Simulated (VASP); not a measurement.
Runs of VASP 6.6.1 on SrPrI. The structure is that of space group P4/mmm (No. 123), or close to it. The cells are those of the table. The cell was generated, and may not be a known phase.

```csv
task,cell,k mesh,gap on the mesh (eV),pressure (GPa),relaxed volume (Å³/atom)
single point,"a = 4.499, b = 4.499, c = 7.699 Å, 3 atoms",4 × 4 × 4,none,(a),-
single point,"a = 4.529, b = 4.529, c = 5.935 Å, 3 atoms",4 × 4 × 4,none,2.8,-
relaxation of cell and atoms,"relaxed from a = 4.499, b = 4.499, c = 7.699 Å, 3 atoms",10 × 10 × 6,none,0.0,52.43
relaxation of cell and atoms,"relaxed from a = 4.529, b = 4.529, c = 5.935 Å, 3 atoms",4 × 4 × 4,none,0.0,52.67
single point,"a = 4.511, b = 4.511, c = 7.710 Å, 3 atoms",10 × 10 × 6,none,0.0,-
```

Alike in all rows: level PBE; potentials or basis VASP PAW PBE potentials, release 64 (Sr_sv, Pr_3, I), 4f in core; no spin polarisation; cutoff (eV) 500; smearing gaussian 0.1 eV.

**Question.** Estimate the missing entries.

**Answer.** (a) 0.1.

Caveats: spin-orbit coupling is left out, which moves the levels of the heavy elements; the 4f electrons are frozen in the core, so they carry no moment and show no levels; the run has no spin polarisation; the stress differs along the axes, from -1 to 10 GPa (at least some runs); the volume moved by over 15 % at a fixed basis, so the end points are rough (at least some runs).

A k mesh can miss the band edges, and the runs leave out spin-orbit coupling on I, Pr, Sr.

A gap of «none» marks levels without a gap at the run's occupations.

Wall time of the runs with 3 atoms in the input: PBE single point (3 runs), 60 s to 4.8 min each; PBE cell relaxation (2 runs), 5.8 to 15 min each. They ran on one MPI rank of Intel Xeon Platinum 8488C (Sapphire Rapids). Launch command: `mpirun -np 1 vasp_std > vasp.out`. This isn't a like-for-like benchmark. The hosts were shared with other jobs, which can slow a run.
